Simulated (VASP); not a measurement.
Input of a VASP 6.6.1 run:

INCAR

```
PREC = Accurate
ENCUT = 700
EDIFF = 1E-6
ISMEAR = 0
SIGMA = 0.1
LREAL = F
LASPH = T
NELM = 200
ALGO = Normal
ISIF = 2
LWAVE = F
LCHARG = F
ISPIN = 2
MAGMOM = 0 0 1 1 0
LORBIT = 11
LMAXMIX = 6
LDAU = T
LDAUTYPE = 2
LDAUL = -1 2 -1
LDAUU = 0 6.6 0
LDAUJ = 0 0 0
LDAUPRINT = 1
GGA = PS
NBANDS = 42
GGA_COMPAT = F
```

Contents of KPOINTS:

```
regular mesh
0
Gamma
  7 7 4
```

Contents of POSCAR:

```
ThCu2P2
1.0
    4.0279998600      0.0000000000      0.0000000000
   -2.0139999300      3.4883502000      0.0000000000
    0.0000000000      0.0000000000      6.4690000000
P Cu Th
2 2 1
Direct
    0.3333333300      0.6666666700      0.2645000000
    0.6666666700      0.3333333300      0.7355000000
    0.3333333300      0.6666666700      0.6370000000
    0.6666666700      0.3333333300      0.3630000000
    0.0000000000      0.0000000000      0.0000000000
```

Potentials or basis: VASP PAW PBE potentials, release 64 (P, Cu_sv_GW, Th).

Launch:

```bash
$ cat potpaw_PBE.64/P/POTCAR potpaw_PBE.64/Cu_sv_GW/POTCAR potpaw_PBE.64/Th/POTCAR > POTCAR
$ mpirun -np 1 vasp_std > vasp.out
```

(1) Predict the pressure.

(2) Predict the net moment.

(3) Predict the largest force.

## Answers

(1) -3.5 GPa.

(2) 0.00 μB per cell.

(3) 0.061 eV/Å.

Caveat: the cell stands under tension; the PAW data sets were made with another functional, which shifts forces and pressure a little; the U is typed as a test and isn't derived for this compound.

Time and hardware: the PBEsol+U single point behind this (5 atoms in its input) took 4.6 min of wall time on one MPI rank of AMD EPYC 9R45 (Zen 5). The host was shared with other jobs, which can slow a run.
